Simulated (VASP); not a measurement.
# GaWS2N (an interface model) in VASP: single point with PBEsol+D3(BJ)

Aim: the single point of GaWS2N (an interface model) with PBEsol+D3(BJ).

All numbers are computed with VASP 6.6.1; they aren't measurements. Logs are shortened: lines on timing, memory, paths and dates and some standing lists are left out, and cuts for length are marked.

### Step 1. The cell of the first run

The cell holds layers of an interface, 5 atoms: a = 3.151 Å, b = 3.151 Å, c = 21.340 Å, α = 90.00°, β = 90.00°, γ = 120.00°.

### Step 2. Single point, PBEsol+D3(BJ)

The input, INCAR:

```
PREC = Accurate ; ENCUT = 520
EDIFF = 1E-6 ; ISMEAR = 0
SIGMA = 0.04 ; LREAL = F
LASPH = T ; NELM = 120
ALGO = Normal ; ISIF = 2
LWAVE = F ; LCHARG = T
LDIPOL = T ; IDIPOL = 3
DIPOL = 0.5 0.5 0.514 ; GGA = PS
IVDW = 12 ; LELF = T
LVHAR = T ; LVACPOTAV = T
NBANDS = 30 ; GGA_COMPAT = F
NELMDL = -8
```

The input, KPOINTS:

```
Automatic mesh
0
Gamma
  12 12 1
```

The input, POSCAR:

```
GaWS2N
1.0
    3.1512732020      0.0000000000      0.0000000000
   -1.5756366010      2.7290826472      0.0000000000
    0.0000000000      0.0000000000     21.3400000000
S W Ga N
2 1 1 1
Direct
    0.6666666667      0.3333333333      0.3560405120
    0.6666666667      0.3333333333      0.5024760434
    0.3333333333      0.6666666667      0.4292089472
    0.0000000000      0.0000000000      0.6414183152
    0.3333333333      0.6666666667      0.6430211308
```

Potentials or basis: VASP PAW PBE potentials, release 64 (S, W_sv, Ga_d, N).

Command:

```bash
cat potpaw_PBE.64/S/POTCAR potpaw_PBE.64/W_sv/POTCAR potpaw_PBE.64/Ga_d/POTCAR potpaw_PBE.64/N/POTCAR > POTCAR
mpirun -np 1 vasp_std > vasp.out
```

OUTCAR:

```text
PREC = Accurate
   ENCUT = 520
   EDIFF = 1E-6
   ISMEAR = 0
   LREAL = F
   LASPH = T
   NELM = 120
   ISIF = 2
   GGA = PS
   IVDW = 12
   NELMDL = -8
 IVDW          = 12

 ion  position               nearest neighbor table
   1  0.667  0.333  0.356-   3 2.40   3 2.40   3 2.40
   2  0.667  0.333  0.502-   3 2.40   3 2.40   3 2.40
   3  0.333  0.667  0.429-   1 2.40   1 2.40   1 2.40   2 2.40   2 2.40   2 2.40
   4  0.000  0.000  0.641-   5 1.82   5 1.82   5 1.82
   5  0.333  0.667  0.643-   4 1.82   4 1.82   4 1.82

  LATTYP: Found a hexagonal cell.
 ALAT       =     3.1512732020
 C/A-ratio  =     6.7718660465

  Lattice vectors:

 A1 = (   3.1512732020,   0.0000000000,   0.0000000000)
 A2 = (  -1.5756366010,   2.7290826472,   0.0000000000)
 A3 = (   0.0000000000,   0.0000000000,  21.3400000000)

Analysis of symmetry for initial positions (statically):
=====================================================================
 Subroutine PRICEL returns:
 Original cell was already a primitive cell.

 Routine SETGRP: Setting up the symmetry group for a
 hexagonal supercell.

 Subroutine GETGRP returns: Found  6 space group operations
 (whereof  6 operations were pure point group operations)
 out of a pool of 24 trial point group operations.

The static configuration has the point symmetry C_3v.

Analysis of symmetry for dynamics (positions and initial velocities):
=====================================================================
 Subroutine PRICEL returns:
 Original cell was already a primitive cell.

 Routine SETGRP: Setting up the symmetry group for a
 hexagonal supercell.

 Subroutine GETGRP returns: Found  6 space group operations
 (whereof  6 operations were pure point group operations)
 out of a pool of 24 trial point group operations.

The dynamic configuration has the point symmetry C_3v.

 Subroutine INISYM returns: Found  6 space group operations
 (whereof  6 operations are pure point group operations),
 and found     1 'primitive' translations

----------------------------------------------------------------------------------------

                                     Primitive cell

  volume of cell :     183.5258

  direct lattice vectors                    reciprocal lattice vectors
     3.151273202  0.000000000  0.000000000     0.317332055  0.183211747  0.000000000
    -1.575636601  2.729082647  0.000000000     0.000000000  0.366423494  0.000000000
[... 91 lines left out ...]
   ISIF   =      2    stress and relaxation
   ISYM   =      2    0-nonsym 1-usesym 2-fastsym
   POTIM  = 0.5000    time-step for ionic-motion
   TEBEG  =    0.0;   TEEND  =   0.0 temperature during run
   PSTRESS=    0.0 pullay stress
   NELECT =      44.0000    total number of electrons
   NUPDOWN=      -1.0000    fix difference up-down
   EMIN   =  10.00;   EMAX   =-10.00  energy-range for DOS
   EFERMI =   0.00;   METHOD = LEGACY
   ISMEAR =     0;   SIGMA  =   0.04  broadening in eV -4-tet -1-fermi 0-gaus
   EFERMI_NEDOS =   21; number of points for ismear=-14 and -15
   IALGO  =     38    algorithm
   IMIX   =      4    mixing-type and parameters
     AMIX     =   0.40;   BMIX     =  1.00
     AMIX_MAG =   1.60;   BMIX_MAG =  1.00
  volume/ion in A,a.u.               =      36.71       247.70
  Fermi-wavevector in a.u.,A,eV,Ry     =   1.017013  1.921877 14.072727  1.034316
  Thomas-Fermi vector in A             =   2.150390
   LORBIT       =      0    0 simple, 1 ext, 2 COOP (PROOUT), +10 PAW based schemes
   GGA     = PS    functional components
   LHFCALC =     F    Hartree Fock is set to
   AEXX    =    0.0000 exact exchange contribution
   IVDW    =    12    specifies the selected vdW correction
   LEPSILON=     F    determine dielectric tensor
   LRPA    =     F    only Hartree local field effects (RPA)
 non-spin polarized calculation
 Gauss-broadening in eV      SIGMA  =   0.04
  energy-cutoff  :      520.00
  volume of cell :      183.53
 maximum number of plane-waves:      4986
 NGX is ok and might be reduce to    24
   NGX = 11   NGY = 11   NGZ = 79

 dipolmoment           0.000000      0.000000      0.001598 electrons x Angstroem

 number of electron      44.0000006 magnetization

 dipolmoment           0.000000      0.000000     -0.001671 electrons x Angstroem

 Free energy of the ion-electron system (eV)
  ---------------------------------------------------
  ext. energy  EPLUGINS =         0.00000000
  ---------------------------------------------------
  free energy    TOTEN  =       -37.52663330 eV

  energy without entropy =      -37.52663330  energy(sigma->0) =      -37.52663330

 E-fermi :  -0.4540     XC(G=0):  -5.2539

 val. band max:       -0.6662297902   @ k =   0.3333   0.3333   0.0000
 cond. band min:       1.0874283449   @ k =   0.3333   0.3333   0.0000
 fundamental gap:      1.7536581350
 Fermi energy:        -0.4540008150

 k-point     1 :       0.0000    0.0000    0.0000
  band No.  band energies     occupation
      1     -74.7216      2.00000
      2     -38.9977      2.00000
      3     -38.8107      2.00000
      4     -38.8107      2.00000
      5     -16.1439      2.00000
      6     -15.7160      2.00000
[... 616 lines left out ...]
     29       6.5337      0.00000
     30       7.7445      0.00000

------------------------ aborting loop because EDIFF is reached ----------------------------------------

 Edisp (eV)   -1.18014

 E8    (eV) :    -0.7822

  FORCE on cell =-STRESS in cart. coord.  units (eV):
  Direction    XX          YY          ZZ          XY          YZ          ZX
  --------------------------------------------------------------------------------------
  -------------------------------------------------------------------------------------
  Total      -0.12496    -0.12496     0.01836     0.00000     0.00000     0.00000
  in kB      -1.09089    -1.09089     0.16028     0.00000     0.00000     0.00000
  external pressure =       -0.67 kB  Pullay stress =        0.00 kB

 VOLUME and BASIS-vectors are now :
 -----------------------------------------------------------------------------
  energy-cutoff  :      520.00
  volume of cell :      183.53
      direct lattice vectors                 reciprocal lattice vectors
     3.151273202  0.000000000  0.000000000     0.317332055  0.183211747  0.000000000
    -1.575636601  2.729082647  0.000000000     0.000000000  0.366423494  0.000000000
     0.000000000  0.000000000 21.340000000     0.000000000  0.000000000  0.046860356

 POSITION                                       TOTAL-FORCE (eV/Angst)
 -----------------------------------------------------------------------------------
      1.57564      0.90969      7.59790         0.000000      0.000000     -0.021344
      1.57564      0.90969     10.72284         0.000000      0.000000      0.019881
     -0.00000      1.81939      9.15932        -0.000000     -0.000000     -0.000966
      0.00000      0.00000     13.68787         0.000000     -0.000000      0.007327
     -0.00000      1.81939     13.72207        -0.000000     -0.000000     -0.004897
 -----------------------------------------------------------------------------------
    total drift:                                0.000005     -0.000002      0.000183

  FREE ENERGIE OF THE ION-ELECTRON SYSTEM (eV)
  ---------------------------------------------------
  free  energy   TOTEN  =       -38.7067686396 eV

  energy  without entropy=      -38.7067686396  energy(sigma->0) =      -38.70676864

 vacuum level on the upper side and lower side of the slab         4.872         4.906
```

OSZICAR:

```text
N       E                     dE             d eps       ncg     rms          rms(c)
DAV:   1     0.424479813841E+03    0.42448E+03   -0.22107E+04  1340   0.149E+03
DAV:   2     0.586724339676E+01   -0.41861E+03   -0.40395E+03  1360   0.407E+02
DAV:   3    -0.393818509918E+02   -0.45249E+02   -0.44535E+02  1418   0.128E+02
DAV:   4    -0.416772770344E+02   -0.22954E+01   -0.22826E+01  1580   0.313E+01
[... 19 lines left out ...]
DAV:  24    -0.375266110418E+02   -0.17628E-04   -0.88384E-07  1106   0.432E-03    0.112E-03
DAV:  25    -0.375266258598E+02   -0.14818E-04   -0.11878E-06  1038   0.363E-03    0.109E-03
DAV:  26    -0.375266293644E+02   -0.35046E-05   -0.13217E-07   960   0.219E-03    0.872E-04
DAV:  27    -0.375266326894E+02   -0.33250E-05   -0.16391E-07   874   0.174E-03    0.574E-04
DAV:  28    -0.375266333017E+02   -0.61233E-06   -0.26077E-08   900   0.899E-04
   1 F= -.38706769E+02 E0= -.38706769E+02  d E =-.186403E-15
```

stdout:

```text
POSCAR found type information on POSCAR S W GaN
 POSCAR found :  4 types and       5 ions
 scaLAPACK will be used
 -----------------------------------------------------------------------------
|                                                                             |
[... 23 lines left out ...]
|     field-free region was found. Please increase the size of  your cell     |
|     in the dimension of the dipole correction to obtain accurate            |
|     workfunction values.                                                    |
|                                                                             |
 -----------------------------------------------------------------------------
```

Wall time 3.5 min (1 thread of Intel Xeon 8481C, shared host); peak memory 0.37 GiB.

Results:

```
Free energy                : -38.7068 eV
Largest force              : 0.021 eV/Å
Band gap on the k mesh     : 1.75 eV
Dispersion energy per atom : -0.236 eV
```

Forces on the atoms (eV/Å):
```
S    0.000  0.000 -0.021
S    0.000  0.000  0.020
W    0.000  0.000 -0.001
Ga   0.000  0.000  0.007
N    0.000  0.000 -0.005
```

Levels at points of the mesh, in eV from the valence-band top:
```tsv
k point	band 18	band 19	band 20	band 21	band 22	band 23	band 24	band 25	band 26	band 27
(0.00, 0.00, 0.00)	-1.76	-1.73	-0.15	-0.14	-0.14	2.80	2.80	3.00	3.00	3.10
(0.50, 0.00, 0.00)	-2.39	-2.11	-1.38	-1.14	-0.40	2.83	3.18	3.92	4.43	4.68
```

Caveat: the PAW data sets were made with another functional, which shifts forces and pressure a little; spin-orbit coupling is left out, which moves the levels of the heavy elements.
